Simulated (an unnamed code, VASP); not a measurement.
# VN in VASP and in the unnamed code

INCAR

```
ALGO = Normal
EDIFF = 1E-6
ENCUT = 600
GGA = PE
GGA_COMPAT = False
ISIF = 2
ISMEAR = 0
ISPIN = 2
IVDW = 12
LASPH = True
LCHARG = False
LMAXMIX = 4
LORBIT = 11
LREAL = False
LWAVE = False
MAGMOM = 0.3 0
NBANDS = 20
NELM = 200
PREC = Accurate
SIGMA = 0.1
```

The input KPOINTS:

```
k-points
0
Gamma
  6 6 6
```

POSCAR

```
VN
1.0
    0.0000000000      2.0624650000      2.0624650000
    2.0624650000      0.0000000000      2.0624650000
    2.0624650000      2.0624650000      0.0000000000
V N
1 1
Direct
    0.0000000000      0.0000000000      0.0000000000
    0.5000000000      0.5000000000      0.5000000000
```

Input for the unnamed code:

```yaml
crystal:
  lattice:
    - [0.0, 2.062465, 2.062465]
    - [2.062465, 0.0, 2.062465]
    - [2.062465, 2.062465, 0.0]
  atoms:
    - { symbol: V, position: [0.0, 0.0, 0.0], spin: 0.3 }
    - { symbol: "N", position: [0.5, 0.5, 0.5] }
basis:
  ecutwfc: 580
  ecutrho_ratio: 5
kpoints:
  mp_grid: { grid: [6, 6, 6] }
hamiltonian:
  xc: pbe
  dispersion: d3bj
scf:
  occupations: { method: gaussian, width: 0.1 }
  lower_state_search: "off"
output:
  forces: true
  stress: true
  eigenvalues: true
  populations: true
magnetization:
  spin_polarized: true
```

Alike in both runs: task single point; functional PBE; dispersion D3(BJ); k mesh 6 × 6 × 6; occupations gaussian, width 0.1 eV; collinear spin.

|  | VASP | unnamed code |
| --- | --- | --- |
| version | VASP 6.6.1 | unnamed code |
| potentials or method | VASP PAW PBE potentials, release 64 (V_sv, N) | scalar-relativistic, plane waves, PAW |
| plane-wave cutoff (eV) | 600 | 580 |
| valence electrons in the cell | 18 | 18 |

```csv
,VASP,unnamed code,unnamed code less VASP
gap on the k mesh at the Fermi level (eV),none,none,-
pressure (GPa),-8.9,-9.5,-0.61
net moment per atom (μB),0.17,0.17,0.000
size of the moment on the site where the two differ most (μB),0.33,0.28,-0.050
```

Site moments also hang on the region over which each program counts them. A gap of «none» marks a metal or a gap that the smearing closes.

The k mesh is coarse, so the values compare programs but aren't converged.

Cost of the runs:

- unnamed code: 4 s of wall time on 1 thread (processor not recorded), started by `dft run input.yaml --threads 1 --pin off --max-ram 1331MiB --backend cpu --events-out ev --progress --plain --runs-dir out`.

Each run was timed once on a shared host, so it is rough. A run may also have computed things that aren't shown. The unnamed code was a development build.
